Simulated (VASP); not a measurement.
Si2Sn5:

```
CELL_PARAMETERS angstrom
-4.01091 4.01091 2.68847
4.01091 -4.01091 2.68847
4.01091 4.01091 -2.68847
ATOMIC_POSITIONS crystal
Si 0.50000 0.00000 0.50000
Si 0.00000 0.50000 0.50000
Sn 0.69939 0.69939 0.39879
Sn 0.30061 0.30061 0.60121
Sn 0.69939 0.30061 0.00000
Sn 0.30061 0.69939 0.00000
Sn 0.00000 0.00000 0.00000
```

The cell was generated, and may not be a known phase.

* Program: VASP 6.6.1
* Task: relaxation of cell and atoms
* Functional: PBE
* Potentials or basis: VASP PAW PBE potentials, release 64 (Si, Sn_d)
* Cutoff: 600 eV
* k mesh: 8 × 8 × 8
* Occupations: gaussian, width 0.1 eV
* Spin: no spin polarisation

At the start: pressure 0.8 GPa; volume 24.71 Å³/atom.

Q: Where does the relaxation end?

A: Over 12 steps the energy falls by 4.5 meV/atom and the volume is 25.11 Å³/atom (+1.6 %); space group I4/mmm (No. 139, to 0.1 Å) before and after.

The path:
| step | energy change (eV) | largest force (eV/Å) | pressure (GPa) | volume (Å³) |
| --- | --- | --- | --- | --- |
| 1 | 0.0000 | 0.0582 | 0.82 | 173.00 |
| 2 | -0.0241 | 0.0660 | -0.22 | 176.19 |
| 3 | -0.0242 | 0.0746 | -0.24 | 176.40 |
| 4 | -0.0239 | 0.0887 | -0.40 | 176.83 |
| 5 | -0.0242 | 0.0716 | -0.27 | 176.48 |
| 6 | -0.0271 | 0.0818 | -0.05 | 175.67 |
| 7 | -0.0275 | 0.0859 | 0.06 | 175.30 |
| 8 | -0.0292 | 0.0623 | 0.36 | 175.27 |
| 9 | -0.0303 | 0.0433 | 0.17 | 175.23 |
| 10 | -0.0312 | 0.0044 | 0.25 | 175.16 |
| 11 | -0.0312 | 0.0065 | -0.21 | 176.47 |
| 12 | -0.0316 | 0.0008 | -0.02 | 175.76 |

Final structure:
```yaml
crystal:
  lattice:
    - [-3.99377, 3.99377, 2.75488]
    - [3.99377, -3.99377, 2.75488]
    - [3.99377, 3.99377, -2.75488]
  atoms:
    - { symbol: Si, position: [0.50000, 0.00000, 0.50000] }
    - { symbol: Si, position: [0.00000, 0.50000, 0.50000] }
    - { symbol: Sn, position: [0.70168, 0.70168, 0.40335] }
    - { symbol: Sn, position: [0.29832, 0.29832, 0.59665] }
    - { symbol: Sn, position: [0.70168, 0.29832, 0.00000] }
    - { symbol: Sn, position: [0.29832, 0.70168, 0.00000] }
    - { symbol: Sn, position: [0.00000, 0.00000, 0.00000] }
```

The PBE cell relaxation behind this (7 atoms in its input) needed 96 min on one MPI rank of virtual AMD Turin. Command: `mpirun -np 1 vasp_std > vasp.out`. The host was shared with other jobs, which can slow a run.
